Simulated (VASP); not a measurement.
# CdC4 (Pm-3m) in VASP: notebook, part 3 of 3

VASP 6.6.1. The steps go on from the part before.

## 4. Relaxation of cell and atoms, PBE

This run uses another cell than the first one, of 9.30 Å³/atom.

Input file INCAR:

```
SYSTEM = CdC4
  PREC = Accurate
  ENCUT = 600
  EDIFF = 1E-6
  ISMEAR = 0
  SIGMA = 0.1
  LREAL = .FALSE.
  LASPH = .TRUE.
  NELM = 100
  ALGO = Normal
  ISIF = 3
  LWAVE = .FALSE.
  LCHARG = .FALSE.
  GGA = PE
  IBRION = 2
  NSW = 100
  EDIFFG = -0.01
```

Input file KPOINTS:

```
Automatic mesh
0
G
  10 10 10
  0 0 0
```

Input file POSCAR:

```
CdC4
1.0
    3.5964451373      0.0000000000      0.0000000000
    0.0000000000      3.5964451373      0.0000000000
    0.0000000000      0.0000000000      3.5964451373
Cd C
1 4
Direct
    0.5000000000      0.5000000000      0.5000000000
    0.5000000000      0.0000000000      0.0000000000
    0.0000000000      0.5000000000      0.0000000000
    0.0000000000      0.0000000000      0.5000000000
    0.0000000000      0.0000000000      0.0000000000
```

Potentials or basis: VASP PAW PBE potentials, release 64 (Cd, C).

Launch:

```bash
cat potpaw_PBE.64/Cd/POTCAR potpaw_PBE.64/C/POTCAR > POTCAR
mpirun -np 1 vasp_std > vasp.out
```

OUTCAR:

```text
SYSTEM = CdC4
   PREC = Accurate
   ENCUT = 600
   EDIFF = 1E-6
   ISMEAR = 0
   LREAL = .FALSE.
   LASPH = .TRUE.
   NELM = 100
   ISIF = 3
   GGA = PE
   IBRION = 2
   NSW = 100
   EDIFFG = -0.01

 ion  position               nearest neighbor table
   1  0.500  0.500  0.500-   2 2.54   3 2.54   4 2.54   2 2.54   3 2.54   2 2.54   4 2.54   2 2.54
                             3 2.54   4 2.54   3 2.54   4 2.54
   2  0.500  0.000  0.000-   5 1.80   5 1.80   1 2.54   1 2.54   1 2.54   1 2.54
   3  0.000  0.500  0.000-   5 1.80   5 1.80   1 2.54   1 2.54   1 2.54   1 2.54
   4  0.000  0.000  0.500-   5 1.80   5 1.80   1 2.54   1 2.54   1 2.54   1 2.54
   5  0.000  0.000  0.000-   2 1.80   3 1.80   4 1.80   4 1.80   3 1.80   2 1.80

  LATTYP: Found a simple cubic cell.
 ALAT       =     3.5964451373

  Lattice vectors:

 A1 = (   3.5964451373,   0.0000000000,   0.0000000000)
 A2 = (   0.0000000000,   3.5964451373,   0.0000000000)
 A3 = (   0.0000000000,   0.0000000000,   3.5964451373)

Analysis of symmetry for initial positions (statically):
=====================================================================
 Subroutine PRICEL returns:
 Original cell was already a primitive cell.

 Routine SETGRP: Setting up the symmetry group for a
 simple cubic supercell.

 Subroutine GETGRP returns: Found 48 space group operations
 (whereof 48 operations were pure point group operations)
 out of a pool of 48 trial point group operations.

The static configuration has the point symmetry O_h .

Analysis of symmetry for dynamics (positions and initial velocities):
=====================================================================
 Subroutine PRICEL returns:
 Original cell was already a primitive cell.

 Routine SETGRP: Setting up the symmetry group for a
[... 185 lines left out ...]
      1.79822      1.79822      1.79822         0.000000      0.000000      0.000000
      1.79822      0.00000      0.00000         0.000000      0.000000      0.000000
      0.00000      1.79822      0.00000         0.000000      0.000000      0.000000
      0.00000      0.00000      1.79822         0.000000      0.000000      0.000000
      0.00000      0.00000      0.00000         0.000000      0.000000      0.000000
 -----------------------------------------------------------------------------------
    total drift:                                0.000000      0.000000      0.000000

  FREE ENERGIE OF THE ION-ELECTRON SYSTEM (eV)
  ---------------------------------------------------
  free  energy   TOTEN  =       -22.1758406676 eV

  energy  without entropy=      -22.1683848529  energy(sigma->0) =      -22.17211276

--------------------------------------- Ionic step        2  -------------------------------------------

 number of electron      27.9999994 magnetization

 Free energy of the ion-electron system (eV)
  ---------------------------------------------------
  ext. energy  EPLUGINS =         0.00000000
  ---------------------------------------------------
  free energy    TOTEN  =       -22.17593525 eV

  energy without entropy =      -22.16852028  energy(sigma->0) =      -22.17222777

 E-fermi :   5.9135     XC(G=0): -12.3942

 val. band max:        5.8535092079   @ k =   0.3000   0.2000   0.1000
 cond. band min:       5.9174654163   @ k =   0.5000   0.4000   0.0000
 fundamental gap:      0.0639562083
 Fermi energy:         5.9134848139

 k-point     1 :       0.0000    0.0000    0.0000
  band No.  band energies     occupation
      1     -11.5427      2.00000
      2      -3.8833      2.00000
      3      -3.8833      2.00000
      4      -2.4878      2.00000
      5      -2.4878      2.00000
      6      -2.4878      2.00000
[... 481 lines left out ...]
      5      -3.0211      2.00000
      6      -2.5913      2.00000
[... 10 lines left out ...]
     17       6.7691      0.00000
     18       7.1805      0.00000

 [... further k-points ...]
[... 5 lines left out ...]
  --------------------------------------------------------------------------------------
  -------------------------------------------------------------------------------------
  Total       -0.0329345     -0.0329345     -0.0329345      0.0000000     -0.0000000      0.0000000
  in kB       -1.1310498     -1.1310498     -1.1310498      0.0000000     -0.0000000      0.0000000
  external PRESSURE =      -1.1310498 kB  Pullay stress =       0.0000000 kB

 VOLUME and BASIS-vectors are now :
 -----------------------------------------------------------------------------
  energy-cutoff  :      600.00
  volume of cell :       46.65
      direct lattice vectors                 reciprocal lattice vectors
     3.599924020 -0.000000000  0.000000000     0.277783641  0.000000000  0.000000000
    -0.000000000  3.599924020  0.000000000     0.000000000  0.277783641  0.000000000
    -0.000000000 -0.000000000  3.599924020    -0.000000000 -0.000000000  0.277783641

 POSITION                                       TOTAL-FORCE (eV/Angst)
 -----------------------------------------------------------------------------------
      1.79996      1.79996      1.79996        -0.000000     -0.000000      0.000000
      1.79996     -0.00000      0.00000         0.000000      0.000000      0.000000
     -0.00000      1.79996      0.00000         0.000000      0.000000      0.000000
     -0.00000     -0.00000      1.79996         0.000000      0.000000      0.000000
      0.00000      0.00000      0.00000         0.000000      0.000000      0.000000
 -----------------------------------------------------------------------------------
    total drift:                                0.000000      0.000000      0.000000

  FREE ENERGIE OF THE ION-ELECTRON SYSTEM (eV)
  ---------------------------------------------------
  free  energy   TOTEN  =       -22.1759352502 eV

  energy  without entropy=      -22.1685202801  energy(sigma->0) =      -22.17222777

 reached required accuracy - stopping structural energy minimisation
```

CONTCAR:

```text
CdC4
   1.00000000000000
     3.5999240197381415   -0.0000000000000000    0.0000000000000000
    -0.0000000000000000    3.5999240197381415    0.0000000000000000
    -0.0000000000000000   -0.0000000000000000    3.5999240197381415
  Cd              C
     1     4
Direct
     0.5000000000000000    0.5000000000000000    0.5000000000000000
     0.5000000000000000    0.0000000000000000    0.0000000000000000
     0.0000000000000000    0.5000000000000000    0.0000000000000000
     0.0000000000000000    0.0000000000000000    0.5000000000000000
     0.0000000000000000    0.0000000000000000    0.0000000000000000

  0.00000000E+00  0.00000000E+00  0.00000000E+00
  0.00000000E+00  0.00000000E+00  0.00000000E+00
  0.00000000E+00  0.00000000E+00  0.00000000E+00
  0.00000000E+00  0.00000000E+00  0.00000000E+00
  0.00000000E+00  0.00000000E+00  0.00000000E+00
```

Wall time 33 s (1 thread of Intel Xeon 6975P-C (Granite Rapids), shared host); peak memory 0.2 GiB.

What came out:

```yaml
Free_energy: -22.1759 eV
Relaxed_volume: 9.33 Å³/atom
Relaxed_cell: a = 3.600 Å, b = 3.600 Å, c = 3.600 Å, α = 90.00°, β = 90.00°, γ = 90.00°
Space_group_after_relaxing_to_0.1_Å: Pm-3m (No. 221)
Energy_gained_by_relaxing: 0.0 meV/atom
Ionic_steps: 2
Pressure_after_relaxing: -0.1 GPa
Band_gap_on_the_k_mesh: zero (bands 14 and 15 overlap by 2.90 eV)
```

Final structure:
```
Cd C
1.0
     3.59992    0.00000    0.00000
     0.00000    3.59992    0.00000
     0.00000    0.00000    3.59992
Cd C
1 4
Direct
  0.50000 0.50000 0.50000
  0.50000 0.00000 0.00000
  0.00000 0.50000 0.00000
  0.00000 0.00000 0.50000
  0.00000 0.00000 0.00000
```

## 5. The runs side by side

| task | cell | k mesh | cutoff (eV) | gap on the mesh (eV) | pressure (GPa) |
| --- | --- | --- | --- | --- | --- |
| single point | a = 4.012 Å, 5 atoms | 4 × 4 × 4 | 520 | none | -22.1 |
| single point | a = 3.594 Å, 5 atoms | 10 × 10 × 10 | 520 | none | 0.9 |
| relaxation of cell and atoms | relaxed from a = 3.596 Å, 5 atoms | 10 × 10 × 10 | 600 | none | -0.1 |

Alike in all rows: level PBE; potentials or basis VASP PAW PBE potentials, release 64 (Cd, C); no spin polarisation; smearing gaussian 0.1 eV.

Caveats: some runs use coarse meshes.

Total energies depend on the potentials used, so only differences within one code and one set of settings carry meaning.

The gap in the log of VASP goes by the Fermi energy; the results here count the filled bands.